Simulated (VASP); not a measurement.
# Se: single point with PBEsol

Crystal: Se.

```
Se
1.0
     2.04751    1.18213    3.79686
    -2.04751    1.18213    3.79686
     0.00000   -2.36426    3.79686
Se
2
Direct
  0.22754 0.22754 0.22754
  0.77246 0.77246 0.77246
```

| Property | Result |
| --- | --- |
| Program | VASP 6.6.1 |
| Task | single point |
| Functional | PBEsol |
| Potentials or basis | VASP PAW PBE potentials, release 64 (Se) |
| Cutoff | 500 eV |
| k mesh | 6 × 6 × 6 |
| Occupations | gaussian, width 0.1 eV |
| Spin | no spin polarisation |

```yaml
Pressure: -6.3 GPa
Largest_force: 0.442 eV/Å
Band_gap_on_the_k_mesh: zero (bands 6 and 7 overlap by 1.58 eV)
```

Forces on the atoms (eV/Å):
```
Se   0.000  0.000  0.442
Se   0.000  0.000 -0.442
```

Stress tensor (GPa, compression positive):
```
-4.52  0.00  0.00
 0.00 -4.52  0.00
 0.00  0.00 -9.89
```

Levels at points of the mesh, in eV from the Fermi level:
| k point | band 4 | band 5 | band 6 | band 7 | band 8 | band 9 |
| --- | --- | --- | --- | --- | --- | --- |
| (0.00, 0.00, 0.00) | -2.98 | -2.98 | 0.10 | 0.68 | 0.68 | 6.20 |
| (0.50, 0.00, 0.00) | -3.38 | -2.21 | -1.57 | -0.55 | -0.09 | 7.87 |
| (0.50, 0.50, 0.00) | -4.23 | -4.16 | 0.91 | 1.93 | 2.86 | 4.84 |
| (0.50, 0.50, 0.50) | -2.71 | -2.54 | -0.92 | -0.58 | -0.58 | 7.29 |

It took 20 s on 1 thread of Intel(R) Xeon(R) Processor (Emerald Rapids), on a shared host, peak memory 0.2 GiB.

Caveat: the stress differs along the axes, from -10 to -5 GPa; the PAW data sets were made with another functional, which shifts forces and pressure a little.
